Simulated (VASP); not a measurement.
The system is HfO2.

```xyz
6
Lattice="3.6044 0.0000 0.0000 0.0000 3.6044 0.0000 0.0000 0.0000 5.2642" Properties=species:S:1:pos:R:3 pbc="T T T"
Hf    0.0000    0.0000    0.0000
Hf    1.8022    1.8022    2.6321
O     0.0000    1.8022    1.6149
O     0.0000    1.8022    4.2470
O     1.8022    0.0000    3.6493
O     1.8022    0.0000    1.0172
```

```yaml
Program: VASP 6.6.1
Task: relaxation of cell and atoms
Functional: r2SCAN
Potentials_or_basis: VASP PAW PBE potentials, release 64 (Hf_pv, O)
Cutoff: 600 eV
k_mesh: 6 × 6 × 4
Occupations: fermi-dirac, width 0.02 eV
Spin: no spin polarisation
```

At the start: pressure -9.4 GPa; volume 11.40 Å³/atom.

Task: How do energy, volume and symmetry change on relaxing?

Result: Over 13 steps the energy falls by 13.7 meV/atom and the volume is 10.91 Å³/atom (-4.3 %); space group P4_2/nmc (No. 137, to 0.1 Å) before and after.

Step by step:
```csv
step,energy change (eV),largest force (eV/Å),pressure (GPa),volume (Å³)
1,0.0000,0.1505,-9.43,68.39
2,0.1494,0.5452,18.98,61.96
3,-0.0770,0.0804,-0.34,65.94
4,-0.0770,0.0873,-0.04,65.88
5,-0.0787,0.0822,-0.02,65.80
6,-0.0799,0.0722,0.03,65.65
7,-0.0810,0.0487,-0.03,65.61
8,-0.0821,0.0008,-0.15,65.52
9,-0.0821,0.0001,-0.15,65.52
10,-0.0821,0.0082,-0.17,65.51
11,-0.0821,0.0089,-0.16,65.51
12,-0.0821,0.0008,0.17,65.44
13,-0.0821,0.0027,-0.04,65.48
```

Final structure:
```yaml
crystal:
  lattice:
    - [3.55958, 0.00000, 0.00000]
    - [0.00000, 3.55958, 0.00000]
    - [0.00000, 0.00000, 5.16752]
  atoms:
    - { symbol: Hf, position: [0.00000, 0.00000, 0.00000] }
    - { symbol: Hf, position: [0.50000, 0.50000, 0.50000] }
    - { symbol: O, position: [0.00000, 0.50000, 0.30255] }
    - { symbol: O, position: [0.00000, 0.50000, 0.80255] }
    - { symbol: O, position: [0.50000, 0.00000, 0.69745] }
    - { symbol: O, position: [0.50000, 0.00000, 0.19745] }
```

Caveat: the PAW data sets were made with another functional, which shifts forces and pressure a little.

The r2SCAN cell relaxation behind this (6 atoms in its input) took 31 min of wall time on one MPI rank of Intel Xeon Platinum 8488C (Sapphire Rapids). Command: `mpirun -np 1 vasp_std > vasp.out`. The host was shared with other jobs.
